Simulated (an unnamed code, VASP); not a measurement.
## One calculation of ZnO, two programs

```
CELL_PARAMETERS angstrom
3.24940 0.00000 0.00000
-1.62470 2.81406 0.00000
0.00000 0.00000 5.09972
ATOMIC_POSITIONS crystal
Zn 0.33333 0.66667 0.99776
Zn 0.66667 0.33333 0.49776
O 0.33333 0.66667 0.38434
O 0.66667 0.33333 0.88434
```

Change from the starting cell: z stretched by -2 %, ions relaxed.

Alike in both runs: functional PBE; k mesh 11 × 11 × 6; occupations fermi-dirac, width 0.02 eV; no spin polarisation.

The unnamed code relaxed the structure, and its values are those at the end. VASP's run is a single point on that final structure, the one shown.

```csv
,VASP,unnamed code
version,VASP 6.6.1,unnamed code
potentials or method,"VASP PAW PBE potentials, release 64 (Zn, O)","plane-wave PAW, scalar-relativistic"
plane-wave cutoff (eV),600,420
valence electrons in the cell,36,36
```

|  | VASP | unnamed code | unnamed code less VASP |
| --- | --- | --- | --- |
| gap on the k mesh at the Fermi level (eV) | 0.84 | 0.86 | +0.013 |
| pressure (GPa) | 9.0 | 8.0 | -0.99 |
| rms of the force components (eV/Å) | 0.012 | 0.009 | -0.0030 |

The unnamed code's warnings: stress scf threshold loose.

How long it took:

|  | unnamed code | VASP |
| --- | --- | --- |
| wall time | 6.8 s | not given |
| run on | 1 thread | 1 core |
| processor | AMD EPYC 9R45 (Zen 5) | AMD EPYC 7R43 (Zen 3) |
| launch command | `dft run input.yaml --threads 1 --pin off --max-ram 3072MiB --backend cpu --events-out ev --progress --plain --runs-dir out` | `mpirun -np 1 vasp_std > vasp.out` |

Each run was timed once on a shared host, so it is rough. The unnamed code's time covers its whole relaxation, of 4 steps. The unnamed code was a development build.
